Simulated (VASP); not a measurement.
# Sc2NF3 (P2_1) in VASP: single point with PBE

Aim: the single point of Sc2NF3 with PBE.

Program: VASP 6.6.1. These are calculated values, not measurements. Logs are shortened: lines on timing, memory, paths and dates and some standing lists are left out, and cuts for length are marked.

## Step 1: The cell of the first run

It takes space group P2_1 (No. 4, monoclinic). Conventional cell: a = 5.305 Å, b = 5.339 Å, c = 6.100 Å, α = 90.00°, β = 115.58°, γ = 90.00°. Sc (site symmetry 1) has 4 F at 2.03 to 2.22 Å and 2 N at 2.11 to 2.15 Å within 2.7 Å. Sc (site symmetry 1) has 4 F at 2.03 to 2.22 Å and 2 N at 2.11 to 2.15 Å within 2.7 Å. Within 2.8 Å of N (site symmetry 1) lie 4 Sc at 2.11 to 2.15 Å and 4 F at 2.67 to 2.72 Å. F (site symmetry 1) has 2 Sc at 2.07 Å and 3 F at 2.53 to 2.67 Å within 2.7 Å. F (site symmetry 1) has 2 Sc at 2.03 Å and 6 F at 2.66 to 2.81 Å within 2.9 Å. F (site symmetry 1) has 4 Sc at 2.12 to 2.22 Å and 3 F at 2.53 to 2.72 Å and 4 N at 2.67 to 2.72 Å within 2.8 Å.

## Step 2: Single point, PBE (12.99 Å³/atom)

File INCAR:

```
PREC = Accurate ; ENCUT = 520
EDIFF = 1E-6 ; ISMEAR = 0
SIGMA = 0.02 ; LREAL = F
LASPH = T ; NELM = 80
ALGO = Normal ; ISIF = 2
LWAVE = F ; LCHARG = T
GGA = PE ; LELF = T
LVHAR = T ; NBANDS = 60
```

File KPOINTS:

```
regular mesh
0
Gamma
  6 4 4
```

File POSCAR:

```
Sc2NF3
1.0
    5.2558335560      0.0000000000     -0.7198089562
    0.0000000000      5.3391551795      0.0000000000
   -1.8623029095      0.0000000000      5.8084131004
Sc N F
4 2 6
Direct
    0.0747309492      0.4294801804      0.6770448463
    0.9252690508      0.9294801804      0.3229551537
    0.6011313246      0.9877448614      0.6768177870
    0.3988686754      0.4877448614      0.3231822130
    0.7564539060      0.7086286215      0.5129242703
    0.2435460940      0.2086286215      0.4870757297
    0.9408475929      0.2085028730      0.8840965616
    0.0591524071      0.7085028730      0.1159034384
    0.4175456551      0.4569234684      0.9995007136
    0.5824543449      0.9569234684      0.0004992864
    0.7120393616      0.2087199953      0.4233975449
    0.2879606384      0.7087199953      0.5766024551
```

Potentials or basis: VASP PAW PBE potentials, release 64 (Sc_sv, N, F).

Run with:

```
$ cat potpaw_PBE.64/Sc_sv/POTCAR potpaw_PBE.64/N/POTCAR potpaw_PBE.64/F/POTCAR > POTCAR
$ mpirun -np 1 vasp_std > vasp.out
```

OUTCAR:

```text
PREC = Accurate
   ENCUT = 520
   EDIFF = 1E-6
   ISMEAR = 0
   LREAL = F
   LASPH = T
   NELM = 80
   ISIF = 2
   GGA = PE

 ion  position               nearest neighbor table
   1  0.075  0.429  0.677-   9 2.03   7 2.07   6 2.11  12 2.12   5 2.15  11 2.22   4 3.30   4 3.31
                             2 3.31   2 3.31
   2  0.925  0.929  0.323-  10 2.03   8 2.07   5 2.11  11 2.12   6 2.15  12 2.22   3 3.30   3 3.31
                             1 3.31   1 3.31
   3  0.601  0.988  0.677-  10 2.03   7 2.07   6 2.11  12 2.12   5 2.15  11 2.22   2 3.30   2 3.31
                             4 3.31   4 3.31
   4  0.399  0.488  0.323-   9 2.03   8 2.07   5 2.11  11 2.12   6 2.15  12 2.22   1 3.30   1 3.31
                             3 3.31   3 3.31
   5  0.756  0.709  0.513-   2 2.11   4 2.11   3 2.15   1 2.15
   6  0.244  0.209  0.487-   1 2.11   3 2.11   4 2.15   2 2.15
   7  0.941  0.209  0.884-   1 2.07   3 2.07
   8  0.059  0.709  0.116-   2 2.07   4 2.07
   9  0.418  0.457  1.000-   4 2.03   1 2.03
  10  0.582  0.957  0.000-   3 2.03   2 2.03
  11  0.712  0.209  0.423-   2 2.12   4 2.12   3 2.22   1 2.22
  12  0.288  0.709  0.577-   1 2.12   3 2.12   4 2.22   2 2.22

  LATTYP: Found a simple monoclinic cell.
 ALAT       =     5.3048950321
 B/A-ratio  =     1.0064582140
 C/A-ratio  =     1.1498170180
 COS(beta)  =    -0.4316979091

  Lattice vectors:

 A1 = (   5.2558335560,   0.0000000000,  -0.7198089562)
 A2 = (   0.0000000000,   5.3391551795,   0.0000000000)
 A3 = (  -1.8623029095,   0.0000000000,   5.8084131004)

Analysis of symmetry for initial positions (statically):
=====================================================================
 Subroutine PRICEL returns:
 Original cell was already a primitive cell.

 Routine SETGRP: Setting up the symmetry group for a
 simple monoclinic supercell.

 Subroutine GETGRP returns: Found  2 space group operations
 (whereof  1 operations were pure point group operations)
 out of a pool of  4 trial point group operations.

The static configuration has the point symmetry C_1 .
 The point group associated with its full space group is C_2 .

Analysis of symmetry for dynamics (positions and initial velocities):
=====================================================================
 Subroutine PRICEL returns:
 Original cell was already a primitive cell.

 Routine SETGRP: Setting up the symmetry group for a
 simple monoclinic supercell.

[... 136 lines left out ...]
   NELECT =      96.0000    total number of electrons
   NUPDOWN=      -1.0000    fix difference up-down
   EMIN   =  10.00;   EMAX   =-10.00  energy-range for DOS
   EFERMI =   0.00;   METHOD = LEGACY
   ISMEAR =     0;   SIGMA  =   0.02  broadening in eV -4-tet -1-fermi 0-gaus
   EFERMI_NEDOS =   21; number of points for ismear=-14 and -15
   IALGO  =     38    algorithm
   IMIX   =      4    mixing-type and parameters
     AMIX     =   0.40;   BMIX     =  1.00
     AMIX_MAG =   1.60;   BMIX_MAG =  1.00
  volume/ion in A,a.u.               =      12.99        87.64
  Fermi-wavevector in a.u.,A,eV,Ry     =   1.392970  2.632332 26.400284  1.940366
  Thomas-Fermi vector in A             =   2.516662
   LORBIT       =      0    0 simple, 1 ext, 2 COOP (PROOUT), +10 PAW based schemes
   GGA     = PE    functional components
   LHFCALC =     F    Hartree Fock is set to
   AEXX    =    0.0000 exact exchange contribution
   IVDW    =     0    specifies the selected vdW correction
   LEPSILON=     F    determine dielectric tensor
   LRPA    =     F    only Hartree local field effects (RPA)
 non-spin polarized calculation
 Gauss-broadening in eV      SIGMA  =   0.02
  energy-cutoff  :      520.00
  volume of cell :      155.84
 maximum number of plane-waves:      4224
   NGX = 19   NGY = 19   NGZ = 23

 number of electron      96.0000024 magnetization

 Free energy of the ion-electron system (eV)
  ---------------------------------------------------
  ext. energy  EPLUGINS =         0.00000000
  ---------------------------------------------------
  free energy    TOTEN  =       -90.10294970 eV

  energy without entropy =      -90.10294970  energy(sigma->0) =      -90.10294970

 E-fermi :   2.4821     XC(G=0):  -9.9857

 val. band max:        2.3771434348   @ k =   0.0000   0.0000   0.5000
 cond. band min:       5.4497017103   @ k =   0.0000   0.2500   0.0000
 fundamental gap:      3.0725582755
 Fermi energy:         2.4821089147

 k-point     1 :       0.0000    0.0000    0.0000
  band No.  band energies     occupation
      1     -46.1869      2.00000
      2     -46.1490      2.00000
      3     -46.1423      2.00000
      4     -46.1345      2.00000
      5     -25.7473      2.00000
      6     -25.4058      2.00000
[... 1501 lines left out ...]
     59       7.2090      0.00000
     60       7.2539      0.00000

 [... further k-points ...]

------------------------ aborting loop because EDIFF is reached ----------------------------------------

  FORCE on cell =-STRESS in cart. coord.  units (eV):
  Direction    XX          YY          ZZ          XY          YZ          ZX
  --------------------------------------------------------------------------------------
  -------------------------------------------------------------------------------------
  Total        4.4289399      4.3079961      4.4607719      0.0000000      0.0000000      0.0106862
  in kB       45.5344591     44.2910216     45.8617275      0.0000000      0.0000000      0.1098662
  external PRESSURE =      45.2290694 kB  Pullay stress =       0.0000000 kB

 VOLUME and BASIS-vectors are now :
 -----------------------------------------------------------------------------
  energy-cutoff  :      520.00
  volume of cell :      155.84
      direct lattice vectors                 reciprocal lattice vectors
     5.255833556  0.000000000 -0.719808956     0.199003105  0.000000000  0.063804701
     0.000000000  5.339155179  0.000000000     0.000000000  0.187295549  0.000000000
    -1.862302910  0.000000000  5.808413100     0.024661506  0.000000000  0.180071076

 POSITION                                       TOTAL-FORCE (eV/Angst)
 -----------------------------------------------------------------------------------
     -0.86809      2.29306      3.87876        -0.005342      0.024273     -0.015777
      4.26162      4.96264      1.20984         0.005342      0.024273      0.015777
      1.89901      5.27372      3.49854        -0.000438     -0.022823     -0.017482
      1.49452      2.60415      1.59007         0.000438     -0.022823      0.017482
      3.02058      3.78348      2.43477         0.001069      0.000077      0.008424
      0.37296      1.11390      2.65383        -0.001069      0.000077     -0.008424
      3.29848      1.11323      4.45797         0.009586     -0.000304      0.069913
      0.09505      3.78281      0.63064        -0.009586     -0.000304     -0.069913
      0.33318      2.43959      5.50496         0.068782     -0.000948     -0.009912
      3.06035      5.10916     -0.41636        -0.068782     -0.000948      0.009912
      2.95387      1.11439      1.94674        -0.001682     -0.000275     -0.011855
      0.43966      3.78397      3.14187         0.001682     -0.000275      0.011855
 -----------------------------------------------------------------------------------
    total drift:                                0.000001     -0.003464     -0.000004

  FREE ENERGIE OF THE ION-ELECTRON SYSTEM (eV)
  ---------------------------------------------------
  free  energy   TOTEN  =       -90.1029497006 eV

  energy  without entropy=      -90.1029497006  energy(sigma->0) =      -90.10294970
```

OSZICAR:

```text
N       E                     dE             d eps       ncg     rms          rms(c)
DAV:   1     0.193633953433E+04    0.19363E+04   -0.44906E+04  5040   0.175E+03
DAV:   2     0.310636133007E+03   -0.16257E+04   -0.15831E+04  5264   0.648E+02
DAV:   3    -0.751112387800E+02   -0.38575E+03   -0.36605E+03  7920   0.296E+02
DAV:   4    -0.109904297533E+03   -0.34793E+02   -0.34517E+02  8064   0.111E+02
DAV:   5    -0.111033962980E+03   -0.11297E+01   -0.11247E+01  8064   0.268E+01    0.312E+01
DAV:   6    -0.897922860605E+02    0.21242E+02   -0.10911E+02  7800   0.616E+01    0.116E+01
DAV:   7    -0.902281802280E+02   -0.43589E+00   -0.10291E+01  8064   0.188E+01    0.775E+00
DAV:   8    -0.901472226256E+02    0.80958E-01   -0.14686E+00  7680   0.602E+00    0.221E+00
DAV:   9    -0.901027793449E+02    0.44443E-01   -0.42249E-01  8176   0.398E+00    0.644E-01
DAV:  10    -0.901035575503E+02   -0.77821E-03   -0.75054E-02  7640   0.214E+00    0.497E-01
DAV:  11    -0.901027019938E+02    0.85556E-03   -0.24525E-02  8096   0.823E-01    0.990E-02
DAV:  12    -0.901029114176E+02   -0.20942E-03   -0.24267E-03  7800   0.359E-01    0.566E-02
DAV:  13    -0.901029469794E+02   -0.35562E-04   -0.19124E-04  7512   0.111E-01    0.244E-02
DAV:  14    -0.901029497961E+02   -0.28167E-05   -0.16208E-04  7792   0.544E-02    0.114E-02
DAV:  15    -0.901029494866E+02    0.30947E-06   -0.13259E-05  6416   0.201E-02    0.769E-03
DAV:  16    -0.901029497006E+02   -0.21400E-06   -0.27898E-06  4688   0.132E-02
   1 F= -.90102950E+02 E0= -.90102950E+02  d E =-.128179E-15
```

Wall time 11 min (1 thread of Intel Xeon 8481C, shared host); peak memory 0.46 GiB.

Results:

* Free energy: -90.1029 eV
* Pressure: 4.5 GPa
* Largest force: 0.071 eV/Å
* Band gap on the k mesh: 3.07 eV (least direct gap 3.20 eV)

Forces on the atoms (eV/Å):
```
Sc  -0.005  0.024 -0.016
Sc   0.005  0.024  0.016
Sc   0.000 -0.023 -0.017
Sc   0.000 -0.023  0.017
N    0.001  0.000  0.008
N   -0.001  0.000 -0.008
F    0.010  0.000  0.070
F   -0.010  0.000 -0.070
F    0.069 -0.001 -0.010
F   -0.069 -0.001  0.010
F   -0.002  0.000 -0.012
F    0.002  0.000  0.012
```

Caveat: the cell stands under pressure.
